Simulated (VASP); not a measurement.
# AsSe3 (Pmmm) in VASP: single point with PBE

Aim: the single point of AsSe3 with PBE.

Program: VASP 6.6.1. These are calculated values, not measurements. Logs are shortened: lines on timing, memory, paths and dates and some standing lists are left out, and cuts for length are marked.

## Step 1: The cell of the first run

It takes space group Pmmm (No. 47, orthorhombic). The conventional cell has a = 2.626 Å, b = 3.827 Å, c = 9.301 Å, α = 90.00°, β = 90.00°, γ = 90.00°. Within 3.5 Å of As (site symmetry mmm) lie 2 As at 2.63 Å and 4 Se at 2.75 Å. Within 3.5 Å of Se (site symmetry mm2) lie 4 Se at 2.63 to 3.29 Å and 2 As at 2.75 Å. Se (site symmetry mmm) has 6 Se at 2.63 to 3.29 Å within 3.5 Å.

The cell was generated, and may not be a known phase.

## Step 2: Single point, PBE

INCAR reads:

```
ALGO = Normal ; EDIFF = 1E-6
ENCUT = 500 ; GGA = PE
GGA_COMPAT = F ; ISIF = 2
ISMEAR = 0 ; LASPH = T
LCHARG = F ; LREAL = F
LWAVE = F ; NBANDS = 20
NELM = 120 ; PREC = Accurate
SIGMA = 0.2
```

KPOINTS reads:

```
k-points
0
Gamma
  6 6 2
```

POSCAR reads:

```
AsSe3
1.0
    2.6256046870      0.0000000000      0.0000000000
    0.0000000000      3.8274255617      0.0000000000
    0.0000000000      0.0000000000      9.3014667885
As Se
1 3
Direct
    0.0000000000      0.0000000000      0.0000000000
    0.0000000000      0.5000000000      0.2119963479
    0.0000000000      0.0000000000      0.5000000000
    0.0000000000      0.5000000000      0.7880036521
```

Potentials or basis: VASP PAW PBE potentials, release 64 (As, Se).

On the command line:

```console
$ cat potpaw_PBE.64/As/POTCAR potpaw_PBE.64/Se/POTCAR > POTCAR
$ mpirun -np 1 vasp_std > vasp.out
```

OUTCAR:

```text
EDIFF = 1E-6
   ENCUT = 500
   GGA = PE
   ISIF = 2
   ISMEAR = 0
   LASPH = T
   LREAL = F
   NELM = 120
   PREC = Accurate

 ion  position               nearest neighbor table
   1  0.000  0.000  0.000-   2 2.75   4 2.75   2 2.75   4 2.75
   2  0.000  0.500  0.212-   1 2.75   1 2.75
   3  0.000  0.000  0.500-
   4  0.000  0.500  0.788-   1 2.75   1 2.75

  LATTYP: Found a simple orthorhombic cell.
 ALAT       =     2.6256046870
 B/A-ratio  =     1.4577310822
 C/A-ratio  =     3.5425998569

  Lattice vectors:

 A1 = (   2.6256046870,   0.0000000000,   0.0000000000)
 A2 = (   0.0000000000,   3.8274255617,   0.0000000000)
 A3 = (   0.0000000000,   0.0000000000,   9.3014667885)

Analysis of symmetry for initial positions (statically):
=====================================================================
 Subroutine PRICEL returns:
 Original cell was already a primitive cell.

 Routine SETGRP: Setting up the symmetry group for a
 simple orthorhombic supercell.

 Subroutine GETGRP returns: Found  8 space group operations
 (whereof  8 operations were pure point group operations)
 out of a pool of  8 trial point group operations.

The static configuration has the point symmetry D_2h.

Analysis of symmetry for dynamics (positions and initial velocities):
=====================================================================
 Subroutine PRICEL returns:
 Original cell was already a primitive cell.

 Routine SETGRP: Setting up the symmetry group for a
 simple orthorhombic supercell.

 Subroutine GETGRP returns: Found  8 space group operations
 (whereof  8 operations were pure point group operations)
 out of a pool of  8 trial point group operations.

The dynamic configuration has the point symmetry D_2h.

 Subroutine INISYM returns: Found  8 space group operations
 (whereof  8 operations are pure point group operations),
 and found     1 'primitive' translations

----------------------------------------------------------------------------------------

                                     Primitive cell

  volume of cell :      93.4733

  direct lattice vectors                    reciprocal lattice vectors
     2.625604687  0.000000000  0.000000000     0.380864646  0.000000000  0.000000000
     0.000000000  3.827425562  0.000000000     0.000000000  0.261272227  0.000000000
     0.000000000  0.000000000  9.301466789     0.000000000  0.000000000  0.107509925

  length of vectors
     2.625604687  3.827425562  9.301466789     0.380864646  0.261272227  0.107509925

  position of ions in fractional coordinates (direct lattice)
     0.000000000  0.000000000  0.000000000
     0.000000000  0.500000000  0.211996348
     0.000000000  0.000000000  0.500000000
     0.000000000  0.500000000  0.788003652

  ion indices of the primitive-cell ions
   primitive index   ion index
                 1           1
                 2           2
                 3           3
                 4           4

----------------------------------------------------------------------------------------

 KPOINTS: k-points

Automatic generation of k-mesh.
 Grid dimensions read from file:
 generate k-points for:    6    6    2

 Generating k-lattice:

  Cartesian coordinates                     Fractional coordinates (reciprocal lattice)
     0.063477441  0.000000000  0.000000000     0.166666667  0.000000000  0.000000000
     0.000000000  0.043545371  0.000000000     0.000000000  0.166666667  0.000000000
     0.000000000  0.000000000  0.053754963     0.000000000  0.000000000  0.500000000

  Length of vectors
     0.063477441  0.043545371  0.053754963

  Shift w.r.t. Gamma in fractional coordinates (k-lattice)
     0.000000000  0.000000000  0.000000000

 Subroutine IBZKPT returns following result:
 ===========================================

 Found     32 irreducible k-points:

 Following reciprocal coordinates:
            Coordinates               Weight
  0.000000  0.000000  0.000000      1.000000
  0.166667  0.000000  0.000000      2.000000
  0.333333  0.000000  0.000000      2.000000
  0.500000  0.000000  0.000000      1.000000
  0.000000  0.166667  0.000000      2.000000
  0.166667  0.166667  0.000000      4.000000
[... 16 lines left out ...]
  0.333333  0.166667  0.500000      4.000000
  0.500000  0.166667  0.500000      2.000000
 [... further k-points ...]
   k-points           NKPTS =     32   k-points in BZ     NKDIM =     32   number of bands    NBANDS=     20
   number of dos      NEDOS =    301   number of ions     NIONS =      4
   total plane-waves  NPLWV =  39200
   dimension x,y,z NGX =    20 NGY =   28 NGZ =   70
   dimension x,y,z NGXF=    40 NGYF=   56 NGZF=  140
   ions per type =               1   3
   NGX,Y,Z   is equivalent  to a cutoff of  12.66, 12.16, 12.51 a.u.
   NGXF,Y,Z  is equivalent  to a cutoff of  25.33, 24.32, 25.02 a.u.
 SYSTEM =  unknown system
   PREC   = accura    normal or accurate (medium, high low for compatibility)
   ISTART =      0    job   : 0-new  1-cont  2-samecut
   ICHARG =      2    charge: 1-file 2-atom 10-const
   ISPIN  =      1    spin polarized calculation?
   LNONCOLLINEAR =      F non collinear calculations
   LSORBIT =      F    spin-orbit coupling
   LASPH  =      T    aspherical Exc in radial PAW
   ENCUT  =  500.0 eV  36.75 Ry    6.06 a.u.   4.79  6.98 16.96*2*pi/ulx,y,z
   NELM   =    120;   NELMIN=  2; NELMDL= -5     # of ELM steps
   EDIFF  = 0.1E-05   stopping-criterion for ELM
   LREAL  =      F    real-space projection
   EDIFFG = 0.1E-04   stopping-criterion for IOM
   NSW    =      0    number of steps for IOM
   IBRION =     -1    ionic relax: 0-MD 1-quasi-New 2-CG
   NFREE  =      0    steps in history (QN), initial steepest desc. (CG)
   ISIF   =      2    stress and relaxation
   ISYM   =      2    0-nonsym 1-usesym 2-fastsym
   POTIM  = 0.5000    time-step for ionic-motion
   TEBEG  =    0.0;   TEEND  =   0.0 temperature during run
   PSTRESS=    0.0 pullay stress
   NELECT =      23.0000    total number of electrons
   NUPDOWN=      -1.0000    fix difference up-down
   EMIN   =  10.00;   EMAX   =-10.00  energy-range for DOS
   EFERMI =   0.00;   METHOD = LEGACY
   ISMEAR =     0;   SIGMA  =   0.20  broadening in eV -4-tet -1-fermi 0-gaus
   EFERMI_NEDOS =   21; number of points for ismear=-14 and -15
   IALGO  =     38    algorithm
   IMIX   =      4    mixing-type and parameters
     AMIX     =   0.40;   BMIX     =  1.00
     AMIX_MAG =   1.60;   BMIX_MAG =  1.00
  volume/ion in A,a.u.               =      23.37       157.70
  Fermi-wavevector in a.u.,A,eV,Ry     =   1.025860  1.938595 14.318629  1.052390
  Thomas-Fermi vector in A             =   2.159723
   LORBIT       =      0    0 simple, 1 ext, 2 COOP (PROOUT), +10 PAW based schemes
   GGA     = PE    functional components
   LHFCALC =     F    Hartree Fock is set to
   AEXX    =    0.0000 exact exchange contribution
   IVDW    =     0    specifies the selected vdW correction
   LEPSILON=     F    determine dielectric tensor
   LRPA    =     F    only Hartree local field effects (RPA)
 non-spin polarized calculation
 Gauss-broadening in eV      SIGMA  =   0.20
  energy-cutoff  :      500.00
  volume of cell :       93.47
 maximum number of plane-waves:      2408
 NGX is ok and might be reduce to    20

 number of electron      23.0000002 magnetization

 Free energy of the ion-electron system (eV)
  ---------------------------------------------------
  ext. energy  EPLUGINS =         0.00000000
  ---------------------------------------------------
  free energy    TOTEN  =       -14.57735900 eV

  energy without entropy =      -14.53547917  energy(sigma->0) =      -14.55641909

 E-fermi :   4.2567     XC(G=0):  -9.6840

 val. band max:        4.2546034762   @ k =   0.5000   0.0000   0.0000
 cond. band min:       4.2570614593   @ k =   0.3333   0.0000   0.0000
 fundamental gap:      0.0024579831
 Fermi energy:         4.2566848854

 k-point     1 :       0.0000    0.0000    0.0000
  band No.  band energies     occupation
      1     -11.6127      2.00000
      2     -10.7346      2.00000
      3      -9.7463      2.00000
      4      -7.3346      2.00000
      5      -0.9797      2.00000
      6      -0.0406      2.00000
[... 12 lines left out ...]
     19      11.6077      0.00000
     20      11.8919      0.00000

 k-point     2 :       0.1667    0.0000    0.0000
  band No.  band energies     occupation
      1     -11.0850      2.00000
      2     -10.2146      2.00000
      3      -9.2220      2.00000
      4      -6.7863      2.00000
      5      -0.4890      2.00000
      6       0.4381      2.00000
[... 12 lines left out ...]
     19      11.8604      0.00000
     20      12.4235      0.00000

 k-point     3 :       0.3333    0.0000    0.0000
  band No.  band energies     occupation
      1      -9.6310      2.00000
      2      -8.7877      2.00000
      3      -7.7756      2.00000
      4      -5.2212      2.00000
      5      -0.6648      2.00000
      6       0.1612      2.00000
[... 12 lines left out ...]
     19      12.3773      0.00000
     20      12.6502      0.00000

 k-point     4 :       0.5000    0.0000    0.0000
  band No.  band energies     occupation
      1      -8.3829      2.00000
      2      -7.5787      2.00000
      3      -6.5292      2.00000
      4      -3.6804      2.00000
      5      -3.0793      2.00000
      6      -2.1572      2.00000
[... 12 lines left out ...]
     19      10.7357      0.00000
     20      11.1273      0.00000

 k-point     5 :       0.0000    0.1667    0.0000
  band No.  band energies     occupation
      1     -11.4307      2.00000
      2     -10.6409      2.00000
      3      -9.6743      2.00000
      4      -7.5474      2.00000
      5      -0.9260      2.00000
      6      -0.8217      2.00000
[... 12 lines left out ...]
     19      12.0415      0.00000
     20      12.2115      0.00000
[... 353 lines left out ...]
      6      -0.7988      2.00000
[... 12 lines left out ...]
     19      11.5048      0.00000
     20      12.4828      0.00000

 k-point    22 :       0.1667    0.1667    0.5000
  band No.  band energies     occupation
      1     -10.8481      2.00000
      2     -10.2712      2.00000
      3      -9.0006      2.00000
      4      -7.0657      2.00000
      5      -0.8529      2.00000
      6      -0.3071      2.00000
[... 12 lines left out ...]
     19      11.8957      0.00000
     20      13.1755      0.00000

 k-point    23 :       0.3333    0.1667    0.5000
  band No.  band energies     occupation
      1      -9.3966      2.00000
      2      -8.8406      2.00000
      3      -7.5650      2.00000
      4      -5.4974      2.00000
      5      -0.4472      2.00000
      6       0.1082      2.00000
[... 12 lines left out ...]
     19      11.4706      0.00000
     20      12.4090      0.00000

 k-point    24 :       0.5000    0.1667    0.5000
  band No.  band energies     occupation
      1      -8.1517      2.00000
      2      -7.6254      2.00000
      3      -6.3333      2.00000
      4      -3.9622      2.00000
      5      -2.8497      2.00000
      6      -2.2283      2.00000
[... 12 lines left out ...]
     19      10.9462      0.00000
     20      11.3848      0.00000

 [... further k-points ...]
[... 5 lines left out ...]
  --------------------------------------------------------------------------------------
  -------------------------------------------------------------------------------------
  Total       -0.1612674      0.3281589     -0.0397116      0.0000000      0.0000000      0.0000000
  in kB       -2.7642011      5.6248026     -0.6806761      0.0000000      0.0000000      0.0000000
  external PRESSURE =       0.7266418 kB  Pullay stress =       0.0000000 kB

 VOLUME and BASIS-vectors are now :
 -----------------------------------------------------------------------------
  energy-cutoff  :      500.00
  volume of cell :       93.47
      direct lattice vectors                 reciprocal lattice vectors
     2.625604687  0.000000000  0.000000000     0.380864646  0.000000000  0.000000000
     0.000000000  3.827425562  0.000000000     0.000000000  0.261272227  0.000000000
     0.000000000  0.000000000  9.301466789     0.000000000  0.000000000  0.107509925

 POSITION                                       TOTAL-FORCE (eV/Angst)
 -----------------------------------------------------------------------------------
      0.00000      0.00000      0.00000        -0.000000      0.000000      0.000000
      0.00000      1.91371      1.97188         0.000000     -0.000000      0.009345
      0.00000      0.00000      4.65073        -0.000000      0.000000      0.000000
      0.00000      1.91371      7.32959        -0.000000      0.000000     -0.009345
 -----------------------------------------------------------------------------------
    total drift:                               -0.000000     -0.000000      0.000000

  FREE ENERGIE OF THE ION-ELECTRON SYSTEM (eV)
  ---------------------------------------------------
  free  energy   TOTEN  =       -14.5773590027 eV

  energy  without entropy=      -14.5354791708  energy(sigma->0) =      -14.55641909
```

Wall time 51 s (1 thread of Intel Xeon (Emerald Rapids), shared host); peak memory 0.21 GiB.

What came out:

```yaml
Free_energy: -14.5774 eV
Pressure: 0.1 GPa
Largest_force: 0.009 eV/Å
Band_gap_on_the_k_mesh: zero (an odd number of electrons rules out a gap without spin polarisation)
```

Forces on the atoms (eV/Å):
```
As   0.000  0.000  0.000
Se   0.000  0.000  0.009
Se   0.000  0.000  0.000
Se   0.000  0.000 -0.009
```

Stress tensor (GPa, compression positive):
```
-0.28  0.00  0.00
 0.00  0.56  0.00
 0.00  0.00 -0.07
```

Levels at points of the mesh, in eV from the Fermi level:
```csv
k point,band 8,band 9,band 10,band 11,band 12,band 13,band 14,band 15
"(0.00, 0.00, 0.00)",-2.77,-2.36,-1.65,0.98,0.98,3.51,3.77,4.24
"(0.50, 0.00, 0.00)",-4.00,-2.52,-1.73,-0.36,0.00,0.45,0.83,3.45
"(0.00, 0.50, 0.00)",-3.38,-3.37,-2.79,2.03,2.05,4.32,4.43,5.21
"(0.50, 0.50, 0.00)",-5.00,-3.74,-3.50,-0.84,-0.54,-0.48,-0.11,3.16
"(0.00, 0.00, 0.50)",-3.01,-1.24,-0.95,0.04,0.64,3.82,3.98,4.15
"(0.50, 0.00, 0.50)",-4.11,-1.84,-1.68,-1.37,-0.55,1.13,1.59,3.05
"(0.00, 0.50, 0.50)",-4.58,-1.66,-1.23,0.98,1.09,4.33,4.42,5.21
"(0.50, 0.50, 0.50)",-5.01,-3.53,-3.24,-1.97,-1.63,0.78,1.28,3.46
```

Caveat: the k points lie up to 0.40 Å⁻¹ apart, too coarse for converged energies and pressures of a metal; an odd number of electrons without spin polarisation forces a metal; a magnetic or distorted state may lie lower.
